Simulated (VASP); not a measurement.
A run of VASP 6.6.1 is set up as follows.

INCAR

```
ALGO = Normal
EDIFF = 1E-7
EDIFFG = -0.01
ENCUT = 500
GGA = PE
GGA_COMPAT = False
IBRION = 2
ISIF = 3
ISMEAR = 1
LASPH = True
LCHARG = False
LMAXMIX = 6
LREAL = False
LWAVE = False
NELM = 200
NELMIN = 4
NSW = 80
PREC = Accurate
SIGMA = 0.1
```

Contents of KPOINTS:

```
k-points
0
Gamma
  5 5 5
```

The input POSCAR:

```
La3Hf
1.0
    5.5100000000      0.0000000000      0.0000000000
    0.0000000000      5.5100000000      0.0000000000
    0.0000000000      0.0000000000      5.5100000000
Hf La
1 3
Direct
    0.0000000000      0.0000000000      0.0000000000
    0.5000000000      0.0000000000      0.0000000000
    0.0000000000      0.0000000000      0.5000000000
    0.0000000000      0.5000000000      0.0000000000
```

Potentials or basis: VASP PAW PBE potentials, release 64 (Hf_pv, La).

The run is started by

```sh
$ cat potpaw_PBE.64/Hf_pv/POTCAR potpaw_PBE.64/La/POTCAR > POTCAR
$ mpirun -np 1 vasp_std > vasp.out
```

(1) Estimate the relaxed volume.

(2) Estimate the space group after relaxing (to 0.1 Å).

(3) What does it give for the band gap on the k mesh?

Results:

(1) 51.56 Å³/atom.

(2) Pm-3m (No. 221).

(3) zero (an odd number of electrons rules out a gap without spin polarisation).

Caveat: the volume moved by over 15 % at a fixed basis, so the end points are rough; spin-orbit coupling is left out, which moves the levels of the heavy elements.

Time and hardware: the PBE cell relaxation behind this (4 atoms in its input) took 6.5 min (wall time) on one MPI rank of Intel Xeon 8481C. The host was shared with other jobs.
